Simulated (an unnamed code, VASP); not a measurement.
C in VASP and in the unnamed code

File INCAR:

```
PREC = Accurate
ENCUT = 600
EDIFF = 1E-6
ISMEAR = -1
SIGMA = 0.1
LREAL = False
LASPH = True
NELM = 60
ALGO = Normal
ISIF = 3
LWAVE = False
LCHARG = False
GGA = PE
IBRION = 2
NSW = 60
EDIFFG = -0.005
```

KPOINTS

```
Automatic mesh
0
Gamma
  18 18 18
```

File POSCAR:

```
C
1.0
    0.0000000000      2.0103628793      2.0103628793
    2.0103628793      0.0000000000      2.0103628793
    2.0103628793      2.0103628793      0.0000000000
C
2
Direct
   -0.1250000000     -0.1250000000     -0.1250000000
    0.1250000000      0.1250000000      0.1250000000
```

Input for the unnamed code:

```yaml
crystal:
  lattice:
    - [0.0, 2.0103628793, 2.0103628793]
    - [2.0103628793, 0.0, 2.0103628793]
    - [2.0103628793, 2.0103628793, 0.0]
  atoms:
    - { symbol: C, position: [-0.125, -0.125, -0.125] }
    - { symbol: C, position: [0.125, 0.125, 0.125] }
kpoints:
  mp_grid: { grid: [18, 18, 18] }
scf:
  occupations: { method: fermi_dirac, width: 0.1 }
hamiltonian:
  xc: pbe
  pseudopotentials: { kind: paw }
output:
  forces: true
  stress: true
relax:
  f_tol: 0.005
  max_steps: 40
  cell: {}
```

Alike in both runs: task relaxation of cell and atoms; functional PBE; k mesh 18 × 18 × 18; occupations fermi-dirac, width 0.1 eV; no spin polarisation.

|  | VASP | unnamed code |
| --- | --- | --- |
| version | VASP 6.6.1 | unnamed code |
| potentials or method | VASP PAW PBE potentials, release 64 (C) | PAW with the unnamed code's default frozen-core files, scalar-relativistic |
| plane-wave cutoff (eV) | 600 | 420 |
| valence electrons in the cell | 8 | 8 |

The unnamed code gave:

* relaxed volume (Å³/atom): 5.70
* relaxed cell length with the largest relative difference (Å): 2.526

**Question.** Estimate VASP's values.

**Answer.** Relaxed volume (Å³/atom): 5.69; relaxed cell length with the largest relative difference (Å): 2.525.

Noted on VASP's run: the volume moved by over 15 %.

Cost of the runs:

|  | VASP | unnamed code |
| --- | --- | --- |
| wall time | not given | 7.3 s |
| run on | 1 core | 1 thread |
| processor | Intel Xeon 6975P-C (Granite Rapids) | Intel Xeon Platinum 8488C (Sapphire Rapids) |
| launch command | `mpirun -np 1 vasp_std > vasp.out` | `dft run input.yaml --threads 1 --pin off --max-ram 2048MiB --backend cpu --events-out ev --progress --plain --runs-dir out` |

Each time is that of a single run on a shared host, so it is rough. The unnamed code's time covers its whole relaxation, of 8 steps. The unnamed code was a development build.
